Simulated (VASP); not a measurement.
A run of VASP 6.6.1 is set up as follows.

INCAR

```
PREC     = Accurate       # precision mode
ENCUT    = 500            # plane-wave cutoff, eV
EDIFF    = 1E-6           # SCF threshold, eV
ISMEAR   = 0              # smearing method
SIGMA    = 0.01           # smearing width, eV
LREAL    = False          # projectors in reciprocal space
LASPH    = True           # aspherical terms in the spheres
NELM     = 120            # most SCF steps
ALGO     = Normal         # electronic algorithm
ISIF     = 2              # what is computed and relaxed
LWAVE    = False          # write WAVECAR
LCHARG   = False          # write CHGCAR
GGA      = PE             # functional
NBANDS   = 14             # bands
GGA_COMPAT= False
```

The input KPOINTS:

```
Automatic mesh
0
Gamma
  2 2 2
```

The input POSCAR:

```
NaCl
1.0
    3.4595458397      0.0000000000      0.0000000000
    0.0000000000      3.4595458397      0.0000000000
    0.0000000000      0.0000000000      3.4595458397
Na Cl
1 1
Direct
    0.0000000000      0.0000000000      0.0000000000
    0.5000000000      0.5000000000      0.5000000000
```

Potentials or basis: VASP PAW PBE potentials, release 64 (Na_pv, Cl).

Run with:

```console
$ cat potpaw_PBE.64/Na_pv/POTCAR potpaw_PBE.64/Cl/POTCAR > POTCAR
$ mpirun -np 1 vasp_std > vasp.out
```

Task: Predict the pressure.

Result: 5.2 GPa.

Task: Estimate the band gap on the k mesh.

Result: 3.92 eV (least direct gap 4.46 eV).

Caveat: the k points lie up to 0.91 Å⁻¹ apart. A k mesh can miss the band edges.

Run time: the PBE single point behind this (2 atoms in its input) took 1.9 s (wall time) on one MPI rank of Intel Xeon 6975P-C (Granite Rapids). The host was shared, so the time is rough.
